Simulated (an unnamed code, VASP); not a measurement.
**Be2H3 in VASP and in the unnamed code**

File INCAR:

```
SYSTEM = Be2H3
  PREC = Accurate
  ENCUT = 600
  EDIFF = 1E-6
  ISMEAR = 0
  SIGMA = 0.1
  LREAL = .FALSE.
  LASPH = .TRUE.
  NELM = 60
  ALGO = Normal
  ISIF = 3
  LWAVE = .FALSE.
  LCHARG = .FALSE.
  GGA = PE
  IBRION = 2
  NSW = 100
  EDIFFG = -0.01
```

KPOINTS

```
Automatic mesh
0
G
  12 12 12
  0 0 0
```

POSCAR

```
Be2H3
1.0
    1.9263639515      1.1121867460      4.9355436889
   -1.9263639515      1.1121867460      4.9355436889
    0.0000000000     -2.2243734920      4.9355436889
Be H
4 6
Direct
    0.3189861386      0.3189861386      0.3189861386
    0.1810138614      0.1810138614      0.1810138614
    0.6810138614      0.6810138614      0.6810138614
    0.8189861386      0.8189861386      0.8189861386
    0.5647642447      0.9352357553      0.2500000000
    0.2500000000      0.5647642447      0.9352357553
    0.9352357553      0.2500000000      0.5647642447
    0.4352357553      0.0647642447      0.7500000000
    0.7500000000      0.4352357553      0.0647642447
    0.0647642447      0.7500000000      0.4352357553
```

Input for the unnamed code:

```yaml
crystal:
  lattice:
    - [1.9263639515, 1.112186746, 4.9355436889]
    - [-1.9263639515, 1.112186746, 4.9355436889]
    - [0.0, -2.224373492, 4.9355436889]
  atoms:
    - { symbol: Be, position: [0.3189861386, 0.3189861386, 0.3189861386] }
    - { symbol: Be, position: [0.1810138614, 0.1810138614, 0.1810138614] }
    - { symbol: Be, position: [0.6810138614, 0.6810138614, 0.6810138614] }
    - { symbol: Be, position: [0.8189861386, 0.8189861386, 0.8189861386] }
    - { symbol: H, position: [0.5647642447, 0.9352357553, 0.25] }
    - { symbol: H, position: [0.25, 0.5647642447, 0.9352357553] }
    - { symbol: H, position: [0.9352357553, 0.25, 0.5647642447] }
    - { symbol: H, position: [0.4352357553, 0.0647642447, 0.75] }
    - { symbol: H, position: [0.75, 0.4352357553, 0.0647642447] }
    - { symbol: H, position: [0.0647642447, 0.75, 0.4352357553] }
basis:
  ecutwfc: 420
kpoints:
  mp_grid: { grid: [12, 12, 12] }
hamiltonian:
  xc: pbe
scf:
  occupations: { method: gaussian, width: 0.1 }
output:
  forces: true
  stress: true
  eigenvalues: true
relax:
  adjacent_minimum: "off"
  f_tol: 0.01
  max_steps: 80
  cell: { stress_tol: 0.05 }
```

Alike in both runs: task relaxation of cell and atoms; functional PBE; k mesh 12 × 12 × 12; occupations gaussian, width 0.1 eV; no spin polarisation.

|  | VASP | unnamed code |
| --- | --- | --- |
| version | VASP 6.6.1 | unnamed code |
| potentials or method | VASP PAW PBE potentials, release 64 (Be, H) | scalar-relativistic, plane waves, PAW |
| plane-wave cutoff (eV) | 600 | 420 |
| valence electrons in the cell | 14 | 14 |

|  | VASP | unnamed code | unnamed code less VASP |
| --- | --- | --- | --- |
| gap on the k mesh at the Fermi level, each at its own relaxed structure (eV) | none | none | - |
| relaxed volume (Å³/atom) | 6.35 | 6.36 | +0.011 |
| relaxed length of the cell vector where the two differ most in proportion (Å) | 5.430 | 5.435 | +0.0047 |

A gap of «none» marks a metal or a gap that the smearing closes.

Time and hardware:

- unnamed code: 29 s of wall time on 1 thread of an Intel Xeon 6975P-C (Granite Rapids), started by `dft run input.yaml --threads 1 --pin off --max-ram 2560MiB --backend cpu --events-out ev --progress --plain --runs-dir out`.

Each time is that of a single run on a shared host, so it is rough. The unnamed code's time covers its whole relaxation, of 6 steps. The unnamed code was a development build. These times show the scale of the cost.
